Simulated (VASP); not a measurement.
# PtS2 (P-3m1) in VASP: notebook

The runs below take PtS2 through single point, with PBEsol.

Program: VASP 6.6.1. These are calculated values, not measurements. Logs are shortened: lines on timing, memory, paths and dates and some standing lists are left out, and cuts for length are marked.

**1. The cell of the first run**

It takes space group P-3m1 (No. 164, trigonal). The conventional cell has a = 3.554 Å, b = 3.554 Å, c = 4.769 Å, α = 90.00°, β = 90.00°, γ = 120.00°. Pt (site symmetry -3m) has 6 S at 2.38 Å within 3.1 Å. S (site symmetry 3m) has 3 Pt at 2.38 Å and 6 S at 3.13 to 3.16 Å within 3.2 Å.

**2. Single point, PBEsol (in-plane strain -0.005)**

INCAR reads:

```
PREC = Accurate
ENCUT = 500
EDIFF = 1E-6
ISMEAR = 0
SIGMA = 0.01
LREAL = False
LASPH = True
NELM = 120
ALGO = Normal
ISIF = 2
LWAVE = False
LCHARG = False
GGA = PS
NBANDS = 18
GGA_COMPAT = False
```

KPOINTS reads:

```
regular mesh
0
Gamma
  10 10 6
```

POSCAR reads:

```
PtS2
1.0
    3.5544406312      0.0000000000      0.0000000000
   -1.7772203156      3.0782358828      0.0000000000
    0.0000000000      0.0000000000      4.7686699187
Pt S
1 2
Direct
    0.0000000000      0.0000000000      0.0000000000
    0.3333333333      0.6666666667      0.2516418564
    0.6666666667      0.3333333333      0.7483581436
```

Potentials or basis: VASP PAW PBE potentials, release 64 (Pt, S).

Command:

```sh
$ cat potpaw_PBE.64/Pt/POTCAR potpaw_PBE.64/S/POTCAR > POTCAR
$ mpirun -np 1 vasp_std > vasp.out
```

OUTCAR:

```text
PREC = Accurate
   ENCUT = 500
   EDIFF = 1E-6
   ISMEAR = 0
   LREAL = False
   LASPH = True
   NELM = 120
   ISIF = 2
   GGA = PS

 ion  position               nearest neighbor table
   1  0.000  0.000  0.000-   2 2.38   3 2.38   2 2.38   3 2.38   3 2.38   2 2.38
   2  0.333  0.667  0.252-   1 2.38   1 2.38   1 2.38
   3  0.667  0.333  0.748-   1 2.38   1 2.38   1 2.38

  LATTYP: Found a hexagonal cell.
 ALAT       =     3.5544406312
 C/A-ratio  =     1.3416091063

  Lattice vectors:

 A1 = (   3.5544406312,   0.0000000000,   0.0000000000)
 A2 = (  -1.7772203156,   3.0782358828,   0.0000000000)
 A3 = (   0.0000000000,   0.0000000000,   4.7686699187)

Analysis of symmetry for initial positions (statically):
=====================================================================
 Subroutine PRICEL returns:
 Original cell was already a primitive cell.

 Routine SETGRP: Setting up the symmetry group for a
 hexagonal supercell.

 Subroutine GETGRP returns: Found 12 space group operations
 (whereof 12 operations were pure point group operations)
 out of a pool of 24 trial point group operations.

The static configuration has the point symmetry D_3d.

Analysis of symmetry for dynamics (positions and initial velocities):
=====================================================================
 Subroutine PRICEL returns:
 Original cell was already a primitive cell.

 Routine SETGRP: Setting up the symmetry group for a
 hexagonal supercell.

 Subroutine GETGRP returns: Found 12 space group operations
 (whereof 12 operations were pure point group operations)
 out of a pool of 24 trial point group operations.

The dynamic configuration has the point symmetry D_3d.

 Subroutine INISYM returns: Found 12 space group operations
 (whereof 12 operations are pure point group operations),
 and found     1 'primitive' translations

----------------------------------------------------------------------------------------

                                     Primitive cell

  volume of cell :      52.1760

  direct lattice vectors                    reciprocal lattice vectors
     3.554440631  0.000000000  0.000000000     0.281338220  0.162430697  0.000000000
    -1.777220316  3.078235883  0.000000000     0.000000000  0.324861394  0.000000000
     0.000000000  0.000000000  4.768669919     0.000000000  0.000000000  0.209702080

  length of vectors
     3.554440631  3.554440631  4.768669919     0.324861394  0.324861394  0.209702080

  position of ions in fractional coordinates (direct lattice)
     0.000000000  0.000000000  0.000000000
     0.333333333  0.666666667  0.251641856
     0.666666667  0.333333333  0.748358144

  ion indices of the primitive-cell ions
   primitive index   ion index
                 1           1
                 2           2
                 3           3

----------------------------------------------------------------------------------------

 KPOINTS: regular mesh

Automatic generation of k-mesh.
 Grid dimensions read from file:
 generate k-points for:   10   10    6

 Generating k-lattice:

  Cartesian coordinates                     Fractional coordinates (reciprocal lattice)
     0.028133822  0.016243070  0.000000000     0.100000000  0.000000000  0.000000000
     0.000000000  0.032486139  0.000000000     0.000000000  0.100000000  0.000000000
     0.000000000  0.000000000  0.034950347     0.000000000  0.000000000  0.166666667

  Length of vectors
     0.032486139  0.032486139  0.034950347

  Shift w.r.t. Gamma in fractional coordinates (k-lattice)
     0.000000000  0.000000000  0.000000000

 Subroutine IBZKPT returns following result:
 ===========================================

 Found     72 irreducible k-points:

 Following reciprocal coordinates:
            Coordinates               Weight
  0.000000  0.000000  0.000000      1.000000
  0.100000  0.000000  0.000000      6.000000
  0.200000  0.000000  0.000000      6.000000
  0.300000  0.000000  0.000000      6.000000
  0.400000 -0.000000  0.000000      6.000000
  0.500000  0.000000  0.000000      3.000000
[... 16 lines left out ...]
  0.000000  0.400000  0.166667      6.000000
  0.500000  0.000000  0.166667      6.000000
 [... further k-points ...]
   k-points           NKPTS =     72   k-points in BZ     NKDIM =     72   number of bands    NBANDS=     18
   number of dos      NEDOS =    301   number of ions     NIONS =      3
   total plane-waves  NPLWV =  28224
   dimension x,y,z NGX =    28 NGY =   28 NGZ =   36
   dimension x,y,z NGXF=    56 NGYF=   56 NGZF=   72
   ions per type =               1   2
   NGX,Y,Z   is equivalent  to a cutoff of  13.10, 13.10, 12.55 a.u.
   NGXF,Y,Z  is equivalent  to a cutoff of  26.19, 26.19, 25.10 a.u.
 SYSTEM =  unknown system
   PREC   = accura    normal or accurate (medium, high low for compatibility)
   ISTART =      0    job   : 0-new  1-cont  2-samecut
   ICHARG =      2    charge: 1-file 2-atom 10-const
   ISPIN  =      1    spin polarized calculation?
   LNONCOLLINEAR =      F non collinear calculations
   LSORBIT =      F    spin-orbit coupling
   LASPH  =      T    aspherical Exc in radial PAW
   ENCUT  =  500.0 eV  36.75 Ry    6.06 a.u.   6.48  6.48  8.69*2*pi/ulx,y,z
   NELM   =    120;   NELMIN=  2; NELMDL= -5     # of ELM steps
   EDIFF  = 0.1E-05   stopping-criterion for ELM
   LREAL  =      F    real-space projection
   EDIFFG = 0.1E-04   stopping-criterion for IOM
   NSW    =      0    number of steps for IOM
   IBRION =     -1    ionic relax: 0-MD 1-quasi-New 2-CG
   NFREE  =      0    steps in history (QN), initial steepest desc. (CG)
   ISIF   =      2    stress and relaxation
   ISYM   =      2    0-nonsym 1-usesym 2-fastsym
   POTIM  = 0.5000    time-step for ionic-motion
   TEBEG  =    0.0;   TEEND  =   0.0 temperature during run
   PSTRESS=    0.0 pullay stress
   NELECT =      22.0000    total number of electrons
   NUPDOWN=      -1.0000    fix difference up-down
   EMIN   =  10.00;   EMAX   =-10.00  energy-range for DOS
   EFERMI =   0.00;   METHOD = LEGACY
   ISMEAR =     0;   SIGMA  =   0.01  broadening in eV -4-tet -1-fermi 0-gaus
   EFERMI_NEDOS =   21; number of points for ismear=-14 and -15
   IALGO  =     38    algorithm
   IMIX   =      4    mixing-type and parameters
     AMIX     =   0.40;   BMIX     =  1.00
     AMIX_MAG =   1.60;   BMIX_MAG =  1.00
  volume/ion in A,a.u.               =      17.39       117.37
  Fermi-wavevector in a.u.,A,eV,Ry     =   1.227606  2.319839 20.504196  1.507016
  Thomas-Fermi vector in A             =   2.362563
   LORBIT       =      0    0 simple, 1 ext, 2 COOP (PROOUT), +10 PAW based schemes
   GGA     = PS    functional components
   LHFCALC =     F    Hartree Fock is set to
   AEXX    =    0.0000 exact exchange contribution
   IVDW    =     0    specifies the selected vdW correction
   LEPSILON=     F    determine dielectric tensor
   LRPA    =     F    only Hartree local field effects (RPA)
 non-spin polarized calculation
 Gauss-broadening in eV      SIGMA  =   0.01
  energy-cutoff  :      500.00
  volume of cell :       52.18
 maximum number of plane-waves:      1349
 NGX is ok and might be reduce to    28

 number of electron      22.0000002 magnetization

 Free energy of the ion-electron system (eV)
  ---------------------------------------------------
  ext. energy  EPLUGINS =         0.00000000
  ---------------------------------------------------
  free energy    TOTEN  =       -16.99574946 eV

  energy without entropy =      -16.99574946  energy(sigma->0) =      -16.99574946

 E-fermi :   7.7967     XC(G=0): -11.1572

 val. band max:        7.6933904738   @ k =   0.0000   0.0000   0.0000
 cond. band min:       7.9223457846   @ k =   0.0000   0.3000   0.3333
 fundamental gap:      0.2289553108
 Fermi energy:         7.7967499321

 k-point     1 :       0.0000    0.0000    0.0000
  band No.  band energies     occupation
      1      -8.2189      2.00000
      2      -4.8421      2.00000
      3       0.0777      2.00000
      4       0.5596      2.00000
      5       0.5596      2.00000
      6       3.4453      2.00000
[... 10 lines left out ...]
     17      15.1553      0.00000
     18      20.2502      0.00000

 k-point     2 :       0.1000    0.0000    0.0000
  band No.  band energies     occupation
      1      -8.0889      2.00000
      2      -4.9288      2.00000
      3       0.2180      2.00000
      4       0.6447      2.00000
      5       0.6859      2.00000
      6       3.2531      2.00000
[... 10 lines left out ...]
     17      15.5467      0.00000
     18      18.4125      0.00000

 k-point     3 :       0.2000    0.0000    0.0000
  band No.  band energies     occupation
      1      -7.7177      2.00000
      2      -5.1481      2.00000
      3       0.5940      2.00000
      4       0.8696      2.00000
      5       1.0366      2.00000
      6       2.5932      2.00000
[... 10 lines left out ...]
     17      16.3525      0.00000
     18      16.7717      0.00000

 k-point     4 :       0.3000    0.0000    0.0000
  band No.  band energies     occupation
      1      -7.1679      2.00000
      2      -5.4206      2.00000
      3       0.8766      2.00000
      4       1.1329      2.00000
      5       1.4609      2.00000
      6       1.9314      2.00000
[... 10 lines left out ...]
     17      15.9832      0.00000
     18      16.2284      0.00000

 k-point     5 :       0.4000   -0.0000    0.0000
  band No.  band energies     occupation
      1      -6.5622      2.00000
      2      -5.7053      2.00000
      3       0.2489      2.00000
      4       1.2984      2.00000
      5       1.7705      2.00000
      6       2.6237      2.00000
[... 10 lines left out ...]
     17      15.4695      0.00000
     18      17.5461      0.00000

 k-point     6 :       0.5000    0.0000    0.0000
  band No.  band energies     occupation
      1      -6.0961      2.00000
      2      -6.0166      2.00000
      3      -0.1125      2.00000
      4       1.3417      2.00000
      5       1.9765      2.00000
      6       3.2665      2.00000
[... 10 lines left out ...]
     17      15.3486      0.00000
     18      18.8180      0.00000

 k-point     7 :       0.1000    0.1000    0.0000
  band No.  band energies     occupation
      1      -7.8381      2.00000
      2      -5.0805      2.00000
      3       0.4762      2.00000
      4       0.8172      2.00000
      5       0.9050      2.00000
      6       2.9960      2.00000
[... 10 lines left out ...]
     17      16.3327      0.00000
     18      17.0488      0.00000

 k-point     8 :       0.2000    0.1000    0.0000
  band No.  band energies     occupation
      1      -7.3759      2.00000
      2      -5.3184      2.00000
      3       0.8637      2.00000
      4       1.0843      2.00000
      5       1.2950      2.00000
      6       2.1725      2.00000
[... 10 lines left out ...]
     17      15.9653      0.00000
     18      16.8818      0.00000
[... 229 lines left out ...]
     17      16.5491      0.00000
     18      17.1182      0.00000

 k-point    20 :       0.3000    0.0000    0.1667
  band No.  band energies     occupation
      1      -7.0370      2.00000
      2      -5.6243      2.00000
      3       0.8853      2.00000
      4       1.1729      2.00000
      5       1.4647      2.00000
      6       2.2479      2.00000
[... 10 lines left out ...]
     17      15.9524      0.00000
     18      16.6235      0.00000

 k-point    21 :       0.0000    0.3000    0.1667
  band No.  band energies     occupation
      1      -7.1151      2.00000
      2      -5.4512      2.00000
      3       0.3847      2.00000
      4       1.0567      2.00000
      5       1.4029      2.00000
      6       2.2220      2.00000
[... 10 lines left out ...]
     17      16.6045      0.00000
     18      17.6581      0.00000

 k-point    22 :       0.4000   -0.0000    0.1667
  band No.  band energies     occupation
      1      -6.4022      2.00000
      2      -5.8888      2.00000
      3       0.2883      2.00000
      4       1.2910      2.00000
      5       2.0008      2.00000
      6       2.3570      2.00000
[... 10 lines left out ...]
     17      16.1858      0.00000
     18      17.2612      0.00000

 k-point    23 :       0.0000    0.4000    0.1667
  band No.  band energies     occupation
      1      -6.5968      2.00000
      2      -5.5978      2.00000
      3      -0.0076      2.00000
      4       1.2082      2.00000
      5       1.3073      2.00000
      6       2.9332      2.00000
[... 10 lines left out ...]
     17      16.8903      0.00000
     18      17.5512      0.00000

 k-point    24 :       0.5000    0.0000    0.1667
  band No.  band energies     occupation
      1      -6.1971      2.00000
      2      -5.8733      2.00000
      3      -0.1943      2.00000
      4       1.2794      2.00000
      5       1.7770      2.00000
      6       3.0410      2.00000
[... 10 lines left out ...]
     17      16.4774      0.00000
     18      17.8729      0.00000

 [... further k-points ...]

------------------------ aborting loop because EDIFF is reached ----------------------------------------

  FORCE on cell =-STRESS in cart. coord.  units (eV):
  Direction    XX          YY          ZZ          XY          YZ          ZX
  --------------------------------------------------------------------------------------
  -------------------------------------------------------------------------------------
  Total        0.4811243      0.4811243      0.1976380      0.0000000      0.0000000      0.0000000
  in kB       14.7739780     14.7739779      6.0689079      0.0000000      0.0000000      0.0000000
  external PRESSURE =      11.8722879 kB  Pullay stress =       0.0000000 kB

 VOLUME and BASIS-vectors are now :
 -----------------------------------------------------------------------------
  energy-cutoff  :      500.00
  volume of cell :       52.18
      direct lattice vectors                 reciprocal lattice vectors
     3.554440631  0.000000000  0.000000000     0.281338220  0.162430697  0.000000000
    -1.777220316  3.078235883  0.000000000     0.000000000  0.324861394  0.000000000
     0.000000000  0.000000000  4.768669919     0.000000000  0.000000000  0.209702080

 POSITION                                       TOTAL-FORCE (eV/Angst)
 -----------------------------------------------------------------------------------
      0.00000      0.00000      0.00000        -0.000000      0.000000      0.000000
     -0.00000      2.05216      1.20000         0.000000     -0.000000      0.044383
      1.77722      1.02608      3.56867         0.000000      0.000000     -0.044383
 -----------------------------------------------------------------------------------
    total drift:                                0.000000     -0.000000      0.000000

  FREE ENERGIE OF THE ION-ELECTRON SYSTEM (eV)
  ---------------------------------------------------
  free  energy   TOTEN  =       -16.9957494575 eV

  energy  without entropy=      -16.9957494575  energy(sigma->0) =      -16.99574946
```

Run time: 42 s. Hardware: 1 thread of Intel Xeon 8481C, shared host; peak memory 0.21 GiB.

Results:

| Quantity | Value |
| --- | --- |
| Free energy | -16.9957 eV |
| Pressure | 1.2 GPa |
| Largest force | 0.044 eV/Å |
| Band gap on the k mesh | 0.23 eV (least direct gap 0.92 eV) |

Forces in eV/Å, atoms in the order of the input:
```
Pt   0.000  0.000  0.000
S    0.000  0.000  0.044
S    0.000  0.000 -0.044
```

Levels at points of the mesh, in eV from the valence-band top:
```csv
k point,band 8,band 9,band 10,band 11,band 12,band 13,band 14,band 15
"(0.00, 0.00, 0.00)",-2.41,-1.48,-1.48,0.00,1.48,1.48,3.76,5.12
"(0.50, 0.00, 0.00)",-3.89,-3.56,-3.46,-2.87,0.96,2.40,5.25,6.18
"(0.00, 0.00, 0.50)",-3.20,-1.91,-1.91,-1.40,2.40,2.40,5.19,6.88
"(0.50, 0.00, 0.50)",-3.58,-3.19,-3.18,-1.55,1.07,1.83,4.82,5.03
```

Caveat: the cell differs from its parent crystal (in-plane strain -0.005); the PAW data sets were made with another functional, which shifts forces and pressure a little; spin-orbit coupling is left out, which moves the levels of the heavy elements. A k mesh can miss the band edges.

[end of part 1 of 2]
